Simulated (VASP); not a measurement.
Input of a VASP 6.6.1 run:

File POSCAR:

```
HC18N
1.0
    7.3980000000      0.0000000000      0.0000000000
   -3.6990000000      6.4068560000      0.0000000000
    0.0000000000      0.0000000000     12.0000000000
C N H
18 1 1
Direct
    0.0068625375      0.0013682218      0.0780382500
    0.2309701690      0.1158243607      0.0822869167
    0.0072632518      0.3344570254      0.0747935833
    0.2292006620      0.4460360901      0.0740385833
    0.0076270246      0.6657382342      0.0764549167
    0.2268475600      0.7739808730      0.0823901667
    0.3429770346      0.0017234662      0.1076861667
    0.5678983849      0.1155780620      0.0822590000
    0.3412334590      0.3345893836      0.0759851667
    0.5633155447      0.4455929710      0.0755518333
    0.3379937018      0.6656205477      0.0763603333
    0.5637599688      0.7802766287      0.0773770833
    0.6749470180      0.0027685966      0.0787085000
    0.8966121869      0.1122530302      0.0765492500
    0.6730263833      0.3322901280      0.0774864167
    0.8971400003      0.4457106575      0.0749976667
    0.6733491848      0.6680719841      0.0759510833
    0.8967436993      0.7802708536      0.0766455833
    0.3284632019      0.0050583313      0.2377427500
    0.2176260908      0.0429358799      0.2553630000
```

File INCAR.step1:

```
  PREC = Accurate
  ENCUT = 520
  ISMEAR = 0
  SIGMA = 0.05
  LREAL = Auto
  LASPH = T
  NELM = 60
  NBANDS = 55
  GGA = PE
  ALGO = Normal
  EDIFF = 1E-4
  LWAVE = T
  LCHARG = F
```

File INCAR.step2:

```
  PREC = Accurate
  ENCUT = 520
  EDIFF = 1E-7
  ISMEAR = 0
  SIGMA = 0.05
  LREAL = Auto
  LASPH = T
  NELM = 60
  ALGO = Normal
  ISIF = 2
  LWAVE = F
  LCHARG = T
  METAGGA = R2SCAN
  LMIXTAU = T
  IVDW = 12
  VDW_S6 = 1.0
  VDW_S8 = 0.78981345
  VDW_A1 = 0.49484001
  VDW_A2 = 5.73083694
  LELF = T
  LVHAR = T
  NBANDS = 55
  ISTART = 1
```

The input KPOINTS:

```
Automatic mesh
0
Gamma
  2 2 1
```

Potentials or basis: VASP PAW PBE potentials, release 64 (C, N, H).

Run with:

```sh
$ cat potpaw_PBE.64/C/POTCAR potpaw_PBE.64/N/POTCAR potpaw_PBE.64/H/POTCAR > POTCAR
$ cp INCAR.step1 INCAR
$ mpirun -np 1 vasp_std > vasp.out
$ cp INCAR.step2 INCAR
$ mpirun -np 1 vasp_std > vasp.out
```

Question: Predict the dispersion energy per atom.

Answer: -0.034 eV.

Question: Predict the band gap on the k mesh.

Answer: 0.09 eV (least direct gap 0.28 eV).

Question: Predict the largest force.

Answer: 1.302 eV/Å.

Forces on the atoms (eV/Å):
```
C    0.180 -0.105 -0.020
C    0.015 -0.239  0.025
C    0.079 -0.023  0.146
C   -0.080 -0.076 -0.012
C   -0.393  0.102  0.061
C    0.075  0.498  0.121
C   -0.763 -0.305  0.235
C   -0.267 -0.032  0.234
C    0.043  0.041  0.011
C   -0.160 -0.092  0.138
C    0.325  0.147  0.120
C   -0.269 -0.095  0.077
C    0.475 -0.392 -0.073
C   -0.118  0.212 -0.048
C    0.148  0.521 -0.188
C    0.059 -0.069 -0.088
C    0.326  0.223 -0.074
C    0.011 -0.205  0.036
N    0.890 -0.075 -0.947
H   -0.576 -0.035  0.246
```

Caveat: the k points lie up to 0.49 Å⁻¹ apart; there is no dipole correction, which matters where the two faces differ; the PAW data sets were made with another functional, which shifts forces and pressure a little.

Time and hardware: the r2SCAN+D3(BJ) single point behind this (20 atoms in its input) needed 9.9 min on one MPI rank of AMD EPYC 9R45 (Zen 5). The host was shared with other jobs, which can slow a run.
